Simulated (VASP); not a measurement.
K, 4 atoms in the cell. It takes space group Cmcm (No. 63, orthorhombic). The conventional cell has a = 4.793 Å, b = 8.034 Å, c = 7.997 Å, α = 90.00°, β = 90.00°, γ = 90.00°.  This cell differs from its parent crystal: strain along c alone, the other axes held: +4.5 %, then relaxed in part.

```yaml
Program: VASP 6.6.1
Task: single point
Functional: PBE
Potentials_or_basis: VASP PAW PBE potentials, release 64 (K_sv)
Cutoff: 520 eV
k_mesh: 10 × 6 × 6
Occupations: gaussian, width 0.1 eV
Spin: no spin polarisation
Dipole_correction: no
Further_INCAR_settings: ALGO = Normal; EDIFF = 1e-06; NBANDS = 26
```

Potentials or basis: VASP PAW PBE potentials, release 64 (K_sv).

Run with:

```bash
$ cat potpaw_PBE.64/K_sv/POTCAR > POTCAR
$ mpirun -np 1 vasp_std > vasp.out
```

Hardware: 1 thread of Intel(R) Xeon(R) 6975P-C (Granite Rapids), on a shared host.

Estimate the wall time of this run.

Wall time 4.8 min on 1 thread of Intel(R) Xeon(R) 6975P-C (Granite Rapids), with other jobs on the host, peak memory 0.7 GiB. Counts: scf iterations 11, k points 96.
